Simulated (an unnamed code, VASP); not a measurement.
## TiC: VASP beside the unnamed code

Contents of INCAR:

```
SYSTEM = TiC
PREC = Accurate
ENCUT = 600
EDIFF = 1E-6
ISMEAR = 0
SIGMA = 0.1
LREAL = .False.
LASPH = .True.
NELM = 100
ALGO = Normal
ISIF = 3
LWAVE = .False.
LCHARG = .False.
GGA = PE
IBRION = 2
NSW = 90
EDIFFG = -0.04
```

File KPOINTS:

```
regular mesh
0
Gamma
  6 6 4
  0 0 0
```

POSCAR

```
TiC
1.0
    2.6080585100     -1.5551915600      0.0000000000
    2.6080585100      1.5551915600      0.0000000000
    0.0000000000      0.0000000000      6.8802148900
Ti C
2 2
Direct
    0.5000000000      0.5000000000      0.0000000000
    0.5000000000      0.5000000000      0.5000000000
    0.1185939500      0.8814060500      0.2500000000
    0.8814060500      0.1185939500      0.7500000000
```

Input for the unnamed code:

```yaml
crystal:
  lattice:
    - [2.60805851, -1.55519156, 0.0]
    - [2.60805851, 1.55519156, 0.0]
    - [0.0, 0.0, 6.88021489]
  atoms:
    - { symbol: Ti, position: [0.5, 0.5, 0.0] }
    - { symbol: Ti, position: [0.5, 0.5, 0.5] }
    - { symbol: C, position: [0.11859395, 0.88140605, 0.25] }
    - { symbol: C, position: [0.88140605, 0.11859395, 0.75] }
basis:
  ecutwfc: 420
kpoints:
  mp_grid: { grid: [6, 6, 4] }
hamiltonian:
  xc: pbe
scf:
  occupations: { method: gaussian, width: 0.1 }
  lower_state_search: "off"
output:
  forces: true
  stress: true
  eigenvalues: true
relax:
  adjacent_minimum: "off"
  f_tol: 0.04
  max_steps: 70
  cell: { stress_tol: 0.4 }
```

Alike in both runs: task relaxation of cell and atoms; functional PBE; k mesh 6 × 6 × 4; occupations gaussian, width 0.1 eV; no spin polarisation.

|  | VASP | unnamed code |
| --- | --- | --- |
| version | VASP 6.6.1 | unnamed code |
| potentials or method | VASP PAW PBE potentials, release 64 (Ti_sv, C), cutoff 600 eV | scalar-relativistic, plane waves, PAW |
| valence electrons in the cell | 32 | 32 |

VASP gave:

- gap on the k mesh at the Fermi level, each at its own relaxed structure (eV): none
- relaxed volume (Å³/atom): 10.73
- relaxed length of the cell vector where the two differ most in proportion (Å): 2.840

Question: What did the unnamed code give for the same quantities?

Answer: gap on the k mesh at the Fermi level, each at its own relaxed structure (eV): none; relaxed volume (Å³/atom): 10.74; relaxed length of the cell vector where the two differ most in proportion (Å): 2.843.

A gap of «none» marks a metal or a gap that the smearing closes.

The k mesh is coarse, so the values compare programs but aren't converged. Noted on VASP's run: the volume moved by over 15 %.

Time and hardware:

|  | VASP | unnamed code |
| --- | --- | --- |
| wall time | not given | 23 s |
| run on | 1 core | 1 thread |
| processor | Intel Xeon 8259CL | Arm Neoverse V2 |
| launch command | `mpirun -np 1 vasp_std > vasp.out` | `dft run input.yaml --threads 1 --pin off --max-ram 2560MiB --backend cpu --events-out ev --progress --plain --runs-dir out` |

Each run was timed once on a shared host, so it is rough. The unnamed code's time covers its whole relaxation, of 8 steps. The unnamed code was a development build.
